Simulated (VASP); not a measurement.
# Mg2Cl in VASP: a series of runs

The runs below take Mg2Cl through single point, with PBE.

Everything below comes from runs of VASP 6.6.1. Logs are shortened: lines on timing, memory, paths and dates and some standing lists are left out, and cuts for length are marked.

## Step 1: The cell of the first run

The cell holds a sheet with vacuum, 3 atoms: a = 5.447 Å, b = 5.447 Å, c = 23.800 Å, α = 90.00°, β = 90.00°, γ = 120.00°.

The cell was generated, and may not be a known phase.

## Step 2: Single point, PBE

INCAR

```
  PREC = Accurate
  ENCUT = 520
  EDIFF = 1E-6
  ISMEAR = 0
  SIGMA = 0.1
  LREAL = F
  LASPH = T
  NELM = 120
  ALGO = Normal
  ISIF = 2
  LWAVE = F
  LCHARG = F
  LDIPOL = T
  IDIPOL = 3
  DIPOL = 0.5 0.5 0.294
  GGA = PE
  NBANDS = 12
  GGA_COMPAT = F
  NELMDL = -8
```

KPOINTS

```
Automatic mesh
0
Gamma
  12 12 1
```

POSCAR

```
Mg2Cl
1.0
    5.4466594971     -0.0000002799      0.0000000000
   -2.7233295062      4.7169456302      0.0000000000
    0.0000000000      0.0000000000     23.8000000000
Mg Cl
2 1
Direct
    0.6666666667      0.3333333333      0.2941176471
    0.3333333333      0.6666666667      0.2941176471
    0.0000000000      0.0000000000      0.2941176471
```

Potentials or basis: VASP PAW PBE potentials, release 64 (Mg, Cl).

Started as:

```console
$ cat potpaw_PBE.64/Mg/POTCAR potpaw_PBE.64/Cl/POTCAR > POTCAR
$ mpirun -np 1 vasp_std > vasp.out
```

OUTCAR:

```text
PREC = Accurate
   ENCUT = 520
   EDIFF = 1E-6
   ISMEAR = 0
   LREAL = F
   LASPH = T
   NELM = 120
   ISIF = 2
   GGA = PE
   NELMDL = -8

 ion  position               nearest neighbor table
   1  0.667  0.333  0.294-   2 3.14   2 3.14   3 3.14   3 3.14   3 3.14   2 3.14
   2  0.333  0.667  0.294-   1 3.14   1 3.14   3 3.14   3 3.14   3 3.14   1 3.14
   3  0.000  0.000  0.294-   1 3.14   2 3.14   1 3.14   2 3.14   1 3.14   2 3.14

  LATTYP: Found a hexagonal cell.
 ALAT       =     5.4466594971
 C/A-ratio  =     4.3696507947

  Lattice vectors:

 A1 = (   5.4466594971,  -0.0000002799,   0.0000000000)
 A2 = (  -2.7233295062,   4.7169456302,   0.0000000000)
 A3 = (   0.0000000000,   0.0000000000,  23.8000000000)

Analysis of symmetry for initial positions (statically):
=====================================================================
 Subroutine PRICEL returns:
 Original cell was already a primitive cell.

 Routine SETGRP: Setting up the symmetry group for a
 hexagonal supercell.

 Subroutine GETGRP returns: Found 24 space group operations
 (whereof 12 operations were pure point group operations)
 out of a pool of 24 trial point group operations.

The static configuration has the point symmetry C_6v.
 The point group associated with its full space group is D_6h.

Analysis of symmetry for dynamics (positions and initial velocities):
=====================================================================
 Subroutine PRICEL returns:
 Original cell was already a primitive cell.

 Routine SETGRP: Setting up the symmetry group for a
 hexagonal supercell.

 Subroutine GETGRP returns: Found 24 space group operations
 (whereof 12 operations were pure point group operations)
 out of a pool of 24 trial point group operations.

The dynamic configuration has the point symmetry C_6v.
 The point group associated with its full space group is D_6h.

 Subroutine INISYM returns: Found 24 space group operations
 (whereof 12 operations are pure point group operations),
 and found     1 'primitive' translations

----------------------------------------------------------------------------------------

                                     Primitive cell

  volume of cell :     611.4600

  direct lattice vectors                    reciprocal lattice vectors
     5.446659497 -0.000000280  0.000000000     0.183598778  0.106000792  0.000000000
    -2.723329506  4.716945630  0.000000000     0.000000011  0.212001602  0.000000000
[... 100 lines left out ...]
     AMIX     =   0.40;   BMIX     =  1.00
     AMIX_MAG =   1.60;   BMIX_MAG =  1.00
  volume/ion in A,a.u.               =     203.82      1375.45
  Fermi-wavevector in a.u.,A,eV,Ry     =   0.428960  0.810616  2.503558  0.184006
  Thomas-Fermi vector in A             =   1.396568
   LORBIT       =      0    0 simple, 1 ext, 2 COOP (PROOUT), +10 PAW based schemes
   GGA     = PE    functional components
   LHFCALC =     F    Hartree Fock is set to
   AEXX    =    0.0000 exact exchange contribution
   IVDW    =     0    specifies the selected vdW correction
   LEPSILON=     F    determine dielectric tensor
   LRPA    =     F    only Hartree local field effects (RPA)
 non-spin polarized calculation
 Gauss-broadening in eV      SIGMA  =   0.10
  energy-cutoff  :      520.00
  volume of cell :      611.46
 maximum number of plane-waves:     16522
 NGX is ok and might be reduce to    42

 dipolmoment           0.000000      0.000000     -0.000001 electrons x Angstroem

 number of electron      11.0000001 magnetization

 dipolmoment           0.000000      0.000000      0.000002 electrons x Angstroem

 Free energy of the ion-electron system (eV)
  ---------------------------------------------------
  ext. energy  EPLUGINS =         0.00000000
  ---------------------------------------------------
  free energy    TOTEN  =        -4.63350885 eV

  energy without entropy =       -4.61818404  energy(sigma->0) =       -4.62584644

 E-fermi :  -2.8606     XC(G=0):  -1.5916

 val. band max:       -2.8626432518   @ k =   0.2500   0.1667   0.0000
 cond. band min:      -2.7888986126   @ k =   0.3333  -0.0000   0.0000
 fundamental gap:      0.0737446392
 Fermi energy:        -2.8606182782

 k-point     1 :       0.0000    0.0000    0.0000
  band No.  band energies     occupation
      1     -18.0690      2.00000
      2      -6.7570      2.00000
      3      -6.7570      2.00000
      4      -6.2793      2.00000
      5      -5.7519      2.00000
      6      -1.6009      0.00000
      7      -1.2733      0.00000
      8      -1.2733      0.00000
      9      -0.0899      0.00000
     10       0.1971      0.00000
     11       0.9012      0.00000
     12       0.9251      0.00000
[... 256 lines left out ...]
 k-point    19 :       0.3333    0.3333    0.0000
  band No.  band energies     occupation
      1     -18.0451      2.00000
      2      -7.4113      2.00000
      3      -7.4113      2.00000
      4      -6.1480      2.00000
      5      -3.0570      1.99453
      6      -3.0570      1.99453
      7      -1.5573      0.00000
      8      -0.7263      0.00000
      9      -0.7263      0.00000
     10       2.1168      0.00000
     11       2.3771      0.00000
     12       2.4114      0.00000

------------------------ aborting loop because EDIFF is reached ----------------------------------------

 vacuum level on the upper side and lower side of the slab       (xc-potential included)        -0.011        -0.011

  FORCE on cell =-STRESS in cart. coord.  units (eV):
  Direction    XX          YY          ZZ          XY          YZ          ZX
  --------------------------------------------------------------------------------------
  -------------------------------------------------------------------------------------
  Total       -0.0353407     -0.0353407     -0.0113353      0.0000000     -0.0000000      0.0000000
  in kB       -0.0926014     -0.0926014     -0.0297013      0.0000000     -0.0000000      0.0000000
  external PRESSURE =      -0.0716347 kB  Pullay stress =       0.0000000 kB

 VOLUME and BASIS-vectors are now :
 -----------------------------------------------------------------------------
  energy-cutoff  :      520.00
  volume of cell :      611.46
      direct lattice vectors                 reciprocal lattice vectors
     5.446659497 -0.000000280  0.000000000     0.183598778  0.106000792  0.000000000
    -2.723329506  4.716945630  0.000000000     0.000000011  0.212001602  0.000000000
     0.000000000  0.000000000 23.800000000     0.000000000  0.000000000  0.042016807

 POSITION                                       TOTAL-FORCE (eV/Angst)
 -----------------------------------------------------------------------------------
      2.72333      1.57232      7.00000        -0.000000      0.000000     -0.000000
      0.00000      3.14463      7.00000         0.000000     -0.000000      0.000000
      0.00000      0.00000      7.00000        -0.000000     -0.000000      0.000000
 -----------------------------------------------------------------------------------
    total drift:                               -0.000000     -0.000000      0.000020

  FREE ENERGIE OF THE ION-ELECTRON SYSTEM (eV)
  ---------------------------------------------------
  free  energy   TOTEN  =        -4.6335088461 eV

  energy  without entropy=       -4.6181840374  energy(sigma->0) =       -4.62584644

 vacuum level on the upper side and lower side of the slab         0.775         0.775
```

OSZICAR:

```text
N       E                     dE             d eps       ncg     rms          rms(c)
DAV:   1     0.732161092266E+02    0.73216E+02   -0.23085E+03   456   0.497E+02
DAV:   2     0.137263265359E+02   -0.59490E+02   -0.55977E+02   752   0.818E+01
DAV:   3    -0.469870416873E+01   -0.18425E+02   -0.17943E+02   664   0.571E+01
[... 16 lines left out ...]
DAV:  20    -0.463348806885E+01   -0.50424E-04   -0.21023E-06   500   0.415E-03    0.179E-03
DAV:  21    -0.463350026691E+01   -0.12198E-04   -0.49083E-07   540   0.249E-03    0.580E-04
DAV:  22    -0.463350714678E+01   -0.68799E-05   -0.26933E-07   488   0.144E-03    0.308E-04
DAV:  23    -0.463350828384E+01   -0.11371E-05   -0.32766E-08   532   0.619E-04    0.135E-04
DAV:  24    -0.463350884606E+01   -0.56222E-06   -0.16245E-08   464   0.428E-04
   1 F= -.46335088E+01 E0= -.46258464E+01  d E =-.153248E-01
```

Run time: 5.6 min. Hardware: 1 thread of Intel Xeon 8481C, shared host; peak memory 0.72 GiB.

Results:

```
Free energy            : -4.6335 eV
Band gap on the k mesh : zero (an odd number of electrons rules out a gap without spin polarisation)
```

## Step 3: Single point, PBE

This run uses another cell than the first one.

INCAR

```
SYSTEM = Mg2Cl
  PREC = Accurate
  ENCUT = 520
  EDIFF = 1E-6
  ISMEAR = 0
  SIGMA = 0.1
  LREAL = .False.
  LASPH = .True.
  NELM = 120
  ALGO = Normal
  ISIF = 2
  LWAVE = .False.
  LCHARG = .False.
  LDIPOL = .True.
  IDIPOL = 3
  DIPOL = 0.5 0.5 0.294
  GGA = PE
  NBANDS = 12
  GGA_COMPAT = .False.
  NELMDL = -8
```

KPOINTS

```
regular mesh
0
Gamma
  6 6 1
  0 0 0
```

POSCAR

```
Mg2Cl
1.0
    5.4296948985     -0.0000002790      0.0000000000
   -2.7148472076      4.7022538564      0.0000000000
    0.0000000000      0.0000000000     23.8000000000
Mg Cl
2 1
Direct
    0.6666666667      0.3333333333      0.2941176471
    0.3333333333      0.6666666667      0.2941176471
    0.0000000000      0.0000000000      0.2941176471
```

Potentials or basis: VASP PAW PBE potentials, release 64 (Mg, Cl).

Started as:

```console
$ cat potpaw_PBE.64/Mg/POTCAR potpaw_PBE.64/Cl/POTCAR > POTCAR
$ mpirun -np 1 vasp_std > vasp.out
```

It used 130 s of CPU time on 1 thread of Intel(R) Xeon(R) Processor (Emerald Rapids), on a shared host.

The run converged. Its results:

| Item | Value |
| --- | --- |
| Free energy | -4.6326 eV |
| Band gap on the k mesh | zero (an odd number of electrons rules out a gap without spin polarisation) |

Levels at points of the mesh, in eV from the Fermi level:
| k point | band 3 | band 4 | band 5 | band 6 | band 7 | band 8 |
| --- | --- | --- | --- | --- | --- | --- |
| (0.00, 0.00, 0.00) | -3.95 | -3.47 | -2.93 | 1.23 | 1.56 | 1.56 |
| (0.50, 0.00, 0.00) | -4.12 | -3.35 | -1.12 | -0.13 | 1.56 | 2.70 |

## Step 4: Single point, PBE

This run uses another cell than the first one.

INCAR

```
PREC = Accurate
ENCUT = 520
EDIFF = 1E-6
ISMEAR = 0
SIGMA = 0.1
LREAL = False
LASPH = True
NELM = 120
ALGO = Normal
ISIF = 2
LWAVE = False
LCHARG = False
LDIPOL = True
IDIPOL = 3
DIPOL = 0.5 0.5 0.294
GGA = PE
NBANDS = 12
GGA_COMPAT = False
NELMDL = -8
```

KPOINTS

```
regular mesh
0
Gamma
  12 12 1
```

POSCAR is that of step 3.

Started as:

```console
$ cat potpaw_PBE.64/Mg/POTCAR potpaw_PBE.64/Cl/POTCAR > POTCAR
$ mpirun -np 1 vasp_std > vasp.out
```

It took 3.4 min on 1 thread of Intel Xeon 8481C, shared host; peak memory 0.65 GiB.

Results (log left out):

```yaml
Free_energy: -4.6333 eV
Band_gap_on_the_k_mesh: zero (an odd number of electrons rules out a gap without spin polarisation)
```

Levels at points of the mesh, in eV from the Fermi level:
```tsv
k point	band 2	band 3	band 4	band 5	band 6	band 7	band 8	band 9	band 10	band 11
(0.00, 0.00, 0.00)	-3.94	-3.94	-3.46	-2.91	1.24	1.58	1.58	2.80	3.04	3.74
(0.50, 0.00, 0.00)	-4.88	-4.10	-3.34	-1.10	-0.11	1.58	2.72	2.98	4.03	4.76
```

## Step 5: Overview

```csv
cell,k mesh,gap on the mesh (eV)
"a = 5.447, b = 5.447, c = 23.800 Å, angles 90.0, 90.0, 120.0°, 3 atoms",12 × 12 × 1,none
"a = 5.430, b = 5.430, c = 23.800 Å, angles 90.0, 90.0, 120.0°, 3 atoms",6 × 6 × 1,none
"a = 5.430, b = 5.430, c = 23.800 Å, angles 90.0, 90.0, 120.0°, 3 atoms",12 × 12 × 1,none
```

Alike in all rows: task single point; level PBE; potentials or basis VASP PAW PBE potentials, release 64 (Mg, Cl); no spin polarisation; cutoff (eV) 520; smearing gaussian 0.1 eV.

Total energies depend on the potentials used, so only differences within one code and one set of settings carry meaning.

The gap in the log of VASP goes by the Fermi energy; the results here count the filled bands.